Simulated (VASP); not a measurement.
# Hf (P6_3/mmc) in VASP: notebook

The runs below take Hf through single point, with PBEsol.

Program: VASP 6.6.1. These are calculated values, not measurements. Logs are shortened: lines on timing, memory, paths and dates and some standing lists are left out, and cuts for length are marked.

### 1 The cell of the first run

It takes space group P6_3/mmc (No. 194, hexagonal). The conventional cell has a = 3.112 Å, b = 3.112 Å, c = 4.941 Å, α = 90.00°, β = 90.00°, γ = 120.00°. Hf (site symmetry -6m2) has 12 Hf at 3.05 to 3.11 Å within 4.0 Å.

### 2 Single point, PBEsol

The input, INCAR:

```
PREC = Accurate
ENCUT = 500
EDIFF = 1E-6
ISMEAR = 0
SIGMA = 0.05
LREAL = False
LASPH = True
NELM = 120
ALGO = Normal
ISIF = 2
LWAVE = False
LCHARG = True
GGA = PS
LELF = True
LVHAR = True
NBANDS = 17
GGA_COMPAT = False
```

The input, KPOINTS:

```
regular mesh
0
Gamma
  9 9 5
```

The input, POSCAR:

```
Hf
1.0
    3.1115591481      0.0000000000      0.0000000000
   -1.5557795741      2.6946892677      0.0000000000
    0.0000000000      0.0000000000      4.9414343974
Hf
2
Direct
    0.3333333333      0.6666666667      0.2500000000
    0.6666666667      0.3333333333      0.7500000000
```

Potentials or basis: VASP PAW PBE potentials, release 64 (Hf_pv).

Command:

```console
$ cat potpaw_PBE.64/Hf_pv/POTCAR > POTCAR
$ mpirun -np 1 vasp_std > vasp.out
```

OUTCAR:

```text
PREC = Accurate
   ENCUT = 500
   EDIFF = 1E-6
   ISMEAR = 0
   LREAL = False
   LASPH = True
   NELM = 120
   ISIF = 2
   GGA = PS

 ion  position               nearest neighbor table
   1  0.333  0.667  0.250-   2 3.05   2 3.05   2 3.05   2 3.05   2 3.05   2 3.05
   2  0.667  0.333  0.750-   1 3.05   1 3.05   1 3.05   1 3.05   1 3.05   1 3.05

  LATTYP: Found a hexagonal cell.
 ALAT       =     3.1115591481
 C/A-ratio  =     1.5880894954

  Lattice vectors:

 A1 = (   3.1115591481,   0.0000000000,   0.0000000000)
 A2 = (  -1.5557795741,   2.6946892677,   0.0000000000)
 A3 = (   0.0000000000,   0.0000000000,   4.9414343974)

Analysis of symmetry for initial positions (statically):
=====================================================================
 Subroutine PRICEL returns:
 Original cell was already a primitive cell.

 Routine SETGRP: Setting up the symmetry group for a
 hexagonal supercell.

 Subroutine GETGRP returns: Found 24 space group operations
 (whereof 12 operations were pure point group operations)
 out of a pool of 24 trial point group operations.

The static configuration has the point symmetry D_3d.
 The point group associated with its full space group is D_6h.

Analysis of symmetry for dynamics (positions and initial velocities):
=====================================================================
 Subroutine PRICEL returns:
 Original cell was already a primitive cell.

 Routine SETGRP: Setting up the symmetry group for a
 hexagonal supercell.

 Subroutine GETGRP returns: Found 24 space group operations
 (whereof 12 operations were pure point group operations)
 out of a pool of 24 trial point group operations.

The dynamic configuration has the point symmetry D_3d.
 The point group associated with its full space group is D_6h.

 Subroutine INISYM returns: Found 24 space group operations
 (whereof 12 operations are pure point group operations),
 and found     1 'primitive' translations

----------------------------------------------------------------------------------------

                                     Primitive cell

  volume of cell :      41.4324

  direct lattice vectors                    reciprocal lattice vectors
[... 77 lines left out ...]
 SYSTEM =  unknown system
   PREC   = accura    normal or accurate (medium, high low for compatibility)
   ISTART =      0    job   : 0-new  1-cont  2-samecut
   ICHARG =      2    charge: 1-file 2-atom 10-const
   ISPIN  =      1    spin polarized calculation?
   LNONCOLLINEAR =      F non collinear calculations
   LSORBIT =      F    spin-orbit coupling
   LASPH  =      T    aspherical Exc in radial PAW
   ENCUT  =  500.0 eV  36.75 Ry    6.06 a.u.   5.67  5.67  9.01*2*pi/ulx,y,z
   NELM   =    120;   NELMIN=  2; NELMDL= -5     # of ELM steps
   EDIFF  = 0.1E-05   stopping-criterion for ELM
   LREAL  =      F    real-space projection
   EDIFFG = 0.1E-04   stopping-criterion for IOM
   NSW    =      0    number of steps for IOM
   IBRION =     -1    ionic relax: 0-MD 1-quasi-New 2-CG
   NFREE  =      0    steps in history (QN), initial steepest desc. (CG)
   ISIF   =      2    stress and relaxation
   ISYM   =      2    0-nonsym 1-usesym 2-fastsym
   POTIM  = 0.5000    time-step for ionic-motion
   TEBEG  =    0.0;   TEEND  =   0.0 temperature during run
   PSTRESS=    0.0 pullay stress
   NELECT =      20.0000    total number of electrons
   NUPDOWN=      -1.0000    fix difference up-down
   EMIN   =  10.00;   EMAX   =-10.00  energy-range for DOS
   EFERMI =   0.00;   METHOD = LEGACY
   ISMEAR =     0;   SIGMA  =   0.05  broadening in eV -4-tet -1-fermi 0-gaus
   EFERMI_NEDOS =   21; number of points for ismear=-14 and -15
   IALGO  =     38    algorithm
   IMIX   =      4    mixing-type and parameters
     AMIX     =   0.40;   BMIX     =  1.00
     AMIX_MAG =   1.60;   BMIX_MAG =  1.00
  volume/ion in A,a.u.               =      20.72       139.80
  Fermi-wavevector in a.u.,A,eV,Ry     =   1.284216  2.426817 22.438891  1.649212
  Thomas-Fermi vector in A             =   2.416423
   LORBIT       =      0    0 simple, 1 ext, 2 COOP (PROOUT), +10 PAW based schemes
   GGA     = PS    functional components
   LHFCALC =     F    Hartree Fock is set to
   AEXX    =    0.0000 exact exchange contribution
   IVDW    =     0    specifies the selected vdW correction
   LEPSILON=     F    determine dielectric tensor
   LRPA    =     F    only Hartree local field effects (RPA)
 non-spin polarized calculation
 Gauss-broadening in eV      SIGMA  =   0.05
  energy-cutoff  :      500.00
  volume of cell :       41.43
 maximum number of plane-waves:      1087
 NGX is ok and might be reduce to    24

 number of electron      19.9999998 magnetization

 Free energy of the ion-electron system (eV)
  ---------------------------------------------------
  ext. energy  EPLUGINS =         0.00000000
  ---------------------------------------------------
  free energy    TOTEN  =       -20.99025199 eV

  energy without entropy =      -20.98791263  energy(sigma->0) =      -20.98908231

 E-fermi :   5.3900     XC(G=0): -11.7478

 val. band max:        5.3828929898   @ k =   0.2222   0.2222   0.4000
 cond. band min:       5.4176604098   @ k =   0.2222   0.2222   0.4000
 fundamental gap:      0.0347674200
 Fermi energy:         5.3900044653

 k-point     1 :       0.0000    0.0000    0.0000
  band No.  band energies     occupation
      1     -25.6905      2.00000
      2     -24.7258      2.00000
      3     -24.7258      2.00000
      4     -24.5730      2.00000
      5     -24.5654      2.00000
      6     -24.5654      2.00000
[... 457 lines left out ...]
      4     -25.0176      2.00000
      5     -24.8839      2.00000
      6     -24.8839      2.00000
[... 9 lines left out ...]
     16      11.0498      0.00000
     17      12.0712      0.00000

 [... further k-points ...]
[... 5 lines left out ...]
  --------------------------------------------------------------------------------------
  -------------------------------------------------------------------------------------
  Total        1.2034560      1.2034560      1.1726620     -0.0000000     -0.0000000      0.0000000
  in kB       46.5372801     46.5372801     45.3464853     -0.0000000     -0.0000000      0.0000000
  external PRESSURE =      46.1403485 kB  Pullay stress =       0.0000000 kB

 VOLUME and BASIS-vectors are now :
 -----------------------------------------------------------------------------
  energy-cutoff  :      500.00
  volume of cell :       41.43
      direct lattice vectors                 reciprocal lattice vectors
     3.111559148  0.000000000  0.000000000     0.321382289  0.185550151  0.000000000
    -1.555779574  2.694689268  0.000000000     0.000000000  0.371100302  0.000000000
     0.000000000  0.000000000  4.941434397     0.000000000  0.000000000  0.202370389

 POSITION                                       TOTAL-FORCE (eV/Angst)
 -----------------------------------------------------------------------------------
     -0.00000      1.79646      1.23536         0.000000     -0.000000      0.000000
      1.55578      0.89823      3.70608        -0.000000      0.000000      0.000000
 -----------------------------------------------------------------------------------
    total drift:                               -0.000000      0.000000     -0.000000

  FREE ENERGIE OF THE ION-ELECTRON SYSTEM (eV)
  ---------------------------------------------------
  free  energy   TOTEN  =       -20.9902519935 eV

  energy  without entropy=      -20.9879126329  energy(sigma->0) =      -20.98908231
```

stdout:

```text
POSCAR found type information on POSCAR Hf
 POSCAR found :  1 types and       2 ions
 scaLAPACK will be used
 -----------------------------------------------------------------------------
|                                                                             |
|                                                                             |
|     You enforced a specific xc type in the INCAR file but a different       |
|     I HOPE YOU KNOW WHAT YOU ARE DOING!                                     |
|                                                                             |
 -----------------------------------------------------------------------------

 LDA part: xc-table for (Slater+PW92), standard interpolation
 POSCAR, INCAR and KPOINTS ok, starting setup
 FFT: planning ... GRIDC
 FFT: planning ... GRID_SOFT
 FFT: planning ... GRID
 WAVECAR not read
 entering main loop
```

Wall time 13 s (1 thread of Intel Xeon 8481C, shared host); peak memory 0.16 GiB.

What came out:

- Free energy: -20.9903 eV
- Pressure: 4.6 GPa
- Band gap on the k mesh: zero (bands 10 and 11 overlap by 1.52 eV)

Stress tensor (GPa, compression positive):
```
4.65 0.00 0.00
0.00 4.65 0.00
0.00 0.00 4.53
```

Caveat: the cell stands under pressure; the PAW data sets were made with another functional, which shifts forces and pressure a little; spin-orbit coupling is left out, which moves the levels of the heavy elements.

### 3 Single point, PBEsol

This run uses another cell than the first one, of 18.79 Å³/atom.

The input, INCAR:

```
SYSTEM = Hf
  PREC = Accurate
  ENCUT = 500
  EDIFF = 1E-6
  ISMEAR = 0
  SIGMA = 0.05
  LREAL = .FALSE.
  LASPH = .TRUE.
  NELM = 120
  ALGO = Normal
  ISIF = 2
  LWAVE = .FALSE.
  LCHARG = .FALSE.
  GGA = PS
  NBANDS = 17
  GGA_COMPAT = .FALSE.
```

The input, KPOINTS:

```
Automatic mesh
0
G
  9 9 5
  0 0 0
```

The input, POSCAR:

```
Hf
1.0
    2.9997684989      0.0000000000      0.0000000000
   -1.4998842494      2.5978757255      0.0000000000
    0.0000000000      0.0000000000      4.8216544987
Hf
2
Direct
    0.3333333333      0.6666666667      0.2500000000
    0.6666666667      0.3333333333      0.7500000000
```

Potentials or basis: VASP PAW PBE potentials, release 64 (Hf_pv).

Command:

```console
$ cat potpaw_PBE.64/Hf_pv/POTCAR > POTCAR
$ mpirun -np 1 vasp_std > vasp.out
```

Run time: 13 s. Hardware: 1 thread of Intel Xeon 8481C, shared host; peak memory 0.16 GiB.

The run converged. Its results:

```
Free energy            : -20.7084 eV
Pressure               : 19.6 GPa
Band gap on the k mesh : zero (bands 10 and 11 overlap by 1.51 eV)
```

Stress tensor (GPa, compression positive):
```
19.67  0.00  0.00
 0.00 19.67  0.00
 0.00  0.00 19.51
```

Levels at points of the mesh, in eV from the Fermi level:
```tsv
k point	band 7	band 8	band 9	band 10	band 11	band 12	band 13	band 14
(0.00, 0.00, 0.00)	-7.99	-4.37	1.17	1.17	1.26	1.31	2.15	2.15
```

Caveat: the cell stands under pressure; the PAW data sets were made with another functional, which shifts forces and pressure a little; spin-orbit coupling is left out, which moves the levels of the heavy elements.

The gap in the log of VASP goes by the Fermi energy; the results here count the filled bands.